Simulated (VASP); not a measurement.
## SrTe: single point with PBE-based global hybrid with 35 % exact exchange

Crystal: SrTe.

```
Sr Te
1.0
     4.07897    0.00000    0.00000
     0.00000    4.07897    0.00000
     0.00000    0.00000    4.07897
Sr Te
1 1
Direct
  0.00000 0.00000 0.00000
  0.50000 0.50000 0.50000
```

```json
{
  "Program": "VASP 6.6.1",
  "Task": "single point",
  "Functional": "PBE-based global hybrid with 35 % exact exchange",
  "Potentials or basis": "VASP PAW PBE potentials, release 64 (Sr_sv, Te)",
  "Cutoff": "400 eV",
  "k mesh": "4 × 4 × 4",
  "Occupations": "gaussian, width 0.01 eV",
  "Spin": "no spin polarisation"
}
```

The pressure is -0.5 GPa. The band gap on the k mesh is 2.34 eV.

Levels at points of the mesh, in eV from the valence-band top:
| k point | band 6 | band 7 | band 8 | band 9 | band 10 | band 11 |
| --- | --- | --- | --- | --- | --- | --- |
| (0.00, 0.00, 0.00) | -0.87 | -0.87 | -0.87 | 2.88 | 2.88 | 3.63 |
| (0.50, 0.00, 0.00) | -4.93 | -1.07 | -1.07 | 4.06 | 6.12 | 6.95 |
| (0.50, 0.50, 0.00) | -3.48 | -3.48 | 0.00 | 2.34 | 4.97 | 5.27 |
| (0.50, 0.50, 0.50) | -3.76 | -3.76 | -3.76 | 5.28 | 5.28 | 5.28 |

Wall time 9.8 min on 1 thread of Intel Xeon 8259CL, with other jobs on the host, peak memory 0.16 GiB.

Caveat: the structure was generated, so it needn't be the stable form of SrTe; the PAW data sets were made with another functional, which shifts forces and pressure a little; spin-orbit coupling is left out, which moves the levels of the heavy elements. A k mesh can miss the band edges.
